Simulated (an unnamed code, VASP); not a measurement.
# One calculation of Cs, two programs

File INCAR:

```
ALGO = Normal ; EDIFF = 1E-6
ENCUT = 520 ; GGA = PE
ISIF = 2 ; ISMEAR = -1
LASPH = T ; LCHARG = F
LREAL = F ; LWAVE = F
NBANDS = 16 ; NELM = 100
PREC = Accurate ; SIGMA = 0.05
```

KPOINTS

```
k-points
0
Gamma
  6 6 3
```

Contents of POSCAR:

```
Cs
1.0
    5.6395553229      0.0000000000      0.0000000000
   -2.8197776615      4.8839981758      0.0000000000
    0.0000000000      0.0000000000      9.3803150234
Cs
2
Direct
    0.6666666667      0.3333333333      0.7500000000
    0.3333333333      0.6666666667      0.2500000000
```

The input input.yaml:

```yaml
crystal:
  lattice:
    - [5.6395553229, 0.0, 0.0]
    - [-2.8197776615, 4.8839981758, 0.0]
    - [0.0, 0.0, 9.3803150234]
  atoms:
    - { symbol: Cs, position: [0.6666666667, 0.3333333333, 0.75] }
    - { symbol: Cs, position: [0.3333333333, 0.6666666667, 0.25] }
hamiltonian:
  xc: pbe
  pseudopotentials: { kind: paw }
kpoints:
  mp_grid: { grid: [6, 6, 3] }
scf:
  occupations: { method: fermi_dirac, width: 0.05 }
output:
  forces: true
  stress: true
  eigenvalues: true
```

Alike in both runs: task single point; functional PBE; k mesh 6 × 6 × 3; occupations fermi-dirac, width 0.05 eV; no spin polarisation.

|  | VASP | unnamed code |
| --- | --- | --- |
| version | VASP 6.6.1 | unnamed code |
| potentials or method | VASP PAW PBE potentials, release 64 (Cs_sv) | unnamed-code PAW |
| plane-wave cutoff (eV) | 520 | 420 |
| valence electrons in the cell | 18 | 18 |

VASP gave:

| Quantity | Value |
| --- | --- |
| gap on the k mesh at the Fermi level (eV) | none |
| pressure (GPa) | -0.2 |

Question: Which values does the unnamed code return?

Answer: gap on the k mesh at the Fermi level (eV): none; pressure (GPa): -0.1.

A gap of «none» marks a metal or a gap that the smearing closes.

Spin-orbit coupling is off throughout.

Run times:

|  | VASP | unnamed code |
| --- | --- | --- |
| wall time | not given | 2.4 s |
| run on | 1 core | 2 threads |
| processor | Intel Xeon Platinum 8259CL (Skylake/Cascade Lake) | Intel Xeon at 2.7 GHz |
| launch command | `mpirun -np 1 vasp_std > vasp.out` | `dft run input.yaml --threads 2 --pin off --max-ram 5120MiB --backend cpu --events-out ev --progress --plain --runs-dir out` |

Each time is that of a single run on a shared host, so it is rough. A run may also have computed things that aren't shown. The unnamed code was a development build. These times show the scale of the cost.
